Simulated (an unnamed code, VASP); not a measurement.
# Two plane-wave programs on SnTe

```
Sn Te
1.0
     0.00000    3.23541    3.31433
     3.23541    0.00000    3.31433
     3.23541    3.23541    0.00000
Sn Te
1 1
Direct
  0.00000 0.00000 0.00000
  0.50000 0.50000 0.50000
```

Change from the starting cell: strain +0.025 along x and y, +0.050 along z, atoms carried along.

Alike in both runs: task single point; functional PBEsol; k mesh 10 × 10 × 10; occupations gaussian, width 0.03 eV; no spin polarisation.

|  | VASP | unnamed code |
| --- | --- | --- |
| version | VASP 6.6.1 | unnamed code |
| potentials or method | VASP PAW PBE potentials, release 64 (Sn_d, Te) | scalar-relativistic, plane waves, PAW |
| plane-wave cutoff (eV) | 500 | 420 |
| valence electrons in the cell | 20 | 30 |

|  | VASP | unnamed code | unnamed code less VASP |
| --- | --- | --- | --- |
| gap on the k mesh at the Fermi level (eV) | 0.12 | 0.12 | +0.001 |
| least direct gap on the mesh (eV) | 0.12 | 0.12 | +0.001 |
| pressure (GPa) | -4.0 | -4.0 | +0.02 |
| traceless stress, the component that is largest in VASP (GPa) | -1.27 | -1.26 | +0.006 |

VASP's potentials were made for PBE, not for PBEsol. VASP's potentials hold 20 valence electrons a cell and the unnamed code's 30, so a difference there can come from the potentials and not from the codes.

Spin-orbit coupling is off throughout.

Time and hardware:

|  | VASP | unnamed code |
| --- | --- | --- |
| wall time | not given | 6.3 s |
| run on | 1 core | 1 thread |
| processor | AMD EPYC 9R45 (Zen 5) | Arm Neoverse V2 |
| launch command | `mpirun -np 1 vasp_std > vasp.out` | `dft run input.yaml --threads 1 --pin off --max-ram 2560MiB --backend cpu --events-out ev --progress --plain --runs-dir out` |

Each run was timed once on a host shared with other jobs, which can slow it. A time includes anything else that the run computed. The unnamed code was a development build. These times show the scale of the cost.
